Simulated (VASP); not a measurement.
The system is KCl.

```xyz
2
Lattice="0.0000 3.1465 3.1465 3.1465 0.0000 3.1465 3.1465 3.1465 0.0000" Properties=species:S:1:pos:R:3 pbc="T T T"
K     0.0000    0.0000    0.0000
Cl    3.1465    3.1465    3.1465
```

| Property | Result |
| --- | --- |
| Program | VASP 6.6.1 |
| Task | relaxation of volume and atoms at fixed shape |
| Functional | LDA |
| Potentials or basis | VASP PAW LDA potentials, release 64 (K_sv, Cl) |
| Cutoff | 500 eV |
| k mesh | 6 × 6 × 6 |
| Occupations | fermi-dirac, width 0.01 eV |
| Spin | no spin polarisation |

At the start: pressure -1.9 GPa; volume 31.15 Å³/atom.

Where does the relaxation end?

Over 3 steps the energy falls by 19.9 meV/atom and the volume is 28.27 Å³/atom (-9.3 %); space group Fm-3m (No. 225, to 0.1 Å) before and after.

The path:
```
step  energy change (eV)  largest force (eV/Å)  pressure (GPa)  volume (Å³)
   1              0.0000                0.0000           -1.93        62.30
   2             -0.0310                0.0000           -1.01        58.98
   3             -0.0398                0.0000           -0.10        56.54
```

Final structure:
```xyz
2
Lattice="0.0000 3.0462 3.0462 3.0462 0.0000 3.0462 3.0462 3.0462 0.0000" Properties=species:S:1:pos:R:3 pbc="T T T"
K     0.0000    0.0000    0.0000
Cl    3.0462    3.0462    3.0462
```

The LDA cell relaxation behind this (2 atoms in its input) needed 21 s of wall time on one MPI rank of Intel Xeon 8481C. Launch command: `mpirun -np 1 vasp_std > vasp.out`. The host was shared, so the time is rough.
